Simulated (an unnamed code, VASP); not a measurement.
**SiC in VASP and in the unnamed code**

INCAR

```
PREC = Accurate
ENCUT = 600
EDIFF = 1E-6
ISMEAR = 0
SIGMA = 0.1
LREAL = F
LASPH = T
NELM = 120
ALGO = Normal
ISIF = 2
LWAVE = F
LCHARG = T
GGA = PE
IVDW = 12
LELF = T
LVHAR = T
NBANDS = 36
GGA_COMPAT = F
```

File KPOINTS:

```
regular mesh
0
Gamma
  6 6 2
```

POSCAR

```
SiC
1.0
    3.0950000000      0.0000000000      0.0000000000
   -1.5475000000      2.6803486247      0.0000000000
    0.0000000000      0.0000000000     15.1700000000
Si C
6 6
Direct
    0.0000000000      0.0000000000      0.1250000000
    0.0000000000      0.0000000000      0.6250000000
    0.3333333333      0.6666666667      0.2917000000
    0.6666666667      0.3333333333      0.7917000000
    0.3333333333      0.6666666667      0.9583000000
    0.6666666667      0.3333333333      0.4583000000
    0.0000000000      0.0000000000      0.0000000000
    0.0000000000      0.0000000000      0.5000000000
    0.3333333333      0.6666666667      0.1667000000
    0.6666666667      0.3333333333      0.6667000000
    0.3333333333      0.6666666667      0.8333000000
    0.6666666667      0.3333333333      0.3333000000
```

Input for the unnamed code:

```yaml
crystal:
  lattice:
    - [3.095, 0.0, 0.0]
    - [-1.5475, 2.6803486247, 0.0]
    - [0.0, 0.0, 15.17]
  atoms:
    - { symbol: Si, position: [0.0, 0.0, 0.125] }
    - { symbol: Si, position: [0.0, 0.0, 0.625] }
    - { symbol: Si, position: [0.3333333333, 0.6666666667, 0.2917] }
    - { symbol: Si, position: [0.6666666667, 0.3333333333, 0.7917] }
    - { symbol: Si, position: [0.3333333333, 0.6666666667, 0.9583] }
    - { symbol: Si, position: [0.6666666667, 0.3333333333, 0.4583] }
    - { symbol: C, position: [0.0, 0.0, 0.0] }
    - { symbol: C, position: [0.0, 0.0, 0.5] }
    - { symbol: C, position: [0.3333333333, 0.6666666667, 0.1667] }
    - { symbol: C, position: [0.6666666667, 0.3333333333, 0.6667] }
    - { symbol: C, position: [0.3333333333, 0.6666666667, 0.8333] }
    - { symbol: C, position: [0.6666666667, 0.3333333333, 0.3333] }
basis:
  ecutwfc: 420
kpoints:
  mp_grid: { grid: [6, 6, 2] }
hamiltonian:
  xc: pbe
  dispersion: d3bj
  pseudopotentials: { kind: paw }
scf:
  occupations: { method: gaussian, width: 0.1 }
output:
  forces: true
  stress: true
  eigenvalues: true
```

Alike in both runs: task single point; functional PBE; dispersion D3(BJ); k mesh 6 × 6 × 2; occupations gaussian, width 0.1 eV; no spin polarisation.

```csv
,VASP,unnamed code
version,VASP 6.6.1,unnamed code
potentials or method,"VASP PAW PBE potentials, release 64 (Si, C)","scalar-relativistic, plane waves, PAW"
plane-wave cutoff (eV),600,420
valence electrons in the cell,48,48
```

|  | VASP | unnamed code | unnamed code less VASP |
| --- | --- | --- | --- |
| gap on the k mesh at the Fermi level (eV) | 2.02 | 2.02 | +0.001 |
| least direct gap on the mesh (eV) | 3.11 | 3.12 | +0.002 |
| pressure (GPa) | -4.5 | -4.3 | +0.18 |
| traceless stress, the component that is largest in VASP (GPa) | 0.43 | 0.43 | -0.002 |
| rms of the force components (eV/Å) | 0.040 | 0.040 | 0.0000 |

Atom by atom the forces differ by 0.000 eV/Å (rms over components).

Cost of the runs:

- unnamed code: 2.3 s of wall time on 2 threads of an Arm Neoverse V2, started by `dft run input.yaml --threads 2 --pin off --max-ram 5120MiB --backend cpu --events-out ev --progress --plain --runs-dir out`.

Each run was timed once on a shared host, so it is rough. A time includes anything else that the run computed. The unnamed code was a development build. These times show the scale of the cost.
